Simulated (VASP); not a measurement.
GaN, 2 atoms in the cell. The structure is hexagonal, space group P-6m2 (No. 187). Conventional cell: a = 2.981 Å, b = 2.981 Å, c = 2.683 Å, α = 90.00°, β = 90.00°, γ = 120.00°. Ga (site symmetry -6m2) has 6 N at 2.18 Å and 8 Ga at 2.68 to 2.98 Å within 3.0 Å. Within 3.0 Å of N (site symmetry -6m2) lie 6 Ga at 2.18 Å and 8 N at 2.68 to 2.98 Å. 

| Quantity | Value |
| --- | --- |
| Program | VASP 6.6.1 |
| Task | relaxation of cell and atoms |
| Functional | PBEsol-based global hybrid with 25 % exact exchange |
| Potentials or basis | VASP PAW PBE potentials, release 64 (Ga_d, N) |
| Cutoff | 600 eV |
| k mesh | 5 × 5 × 5 |
| Occupations | fermi-dirac, width 0.05 eV |
| Spin | no spin polarisation |
| Dipole correction | no |
| Grid for exact exchange (PRECFOCK) | Normal |
| Share of exact exchange | 0.25 |
| Further INCAR settings | ALGO = Normal; EDIFF = 1e-06; IBRION = 2; EDIFFG = -0.01; NSW = 60; ISIF = 3 |

Potentials or basis: VASP PAW PBE potentials, release 64 (Ga_d, N).

Launch:

```sh
$ cat potpaw_PBE.64/Ga_d/POTCAR potpaw_PBE.64/N/POTCAR > POTCAR
$ cp INCAR.step1 INCAR
$ mpirun -np 1 vasp_std > vasp.out
$ cp INCAR.step2 INCAR
$ mpirun -np 1 vasp_std > vasp.out
```

Hardware: 1 thread of Intel(R) Xeon(R) Platinum 8488C (Sapphire Rapids) (shared host).

Task: Estimate the wall time of this run.

Result: Run time: 120 min on 1 thread of Intel(R) Xeon(R) Platinum 8488C (Sapphire Rapids), on a shared host, peak memory 0.16 GiB. Counts: k points 27, ion steps 10.
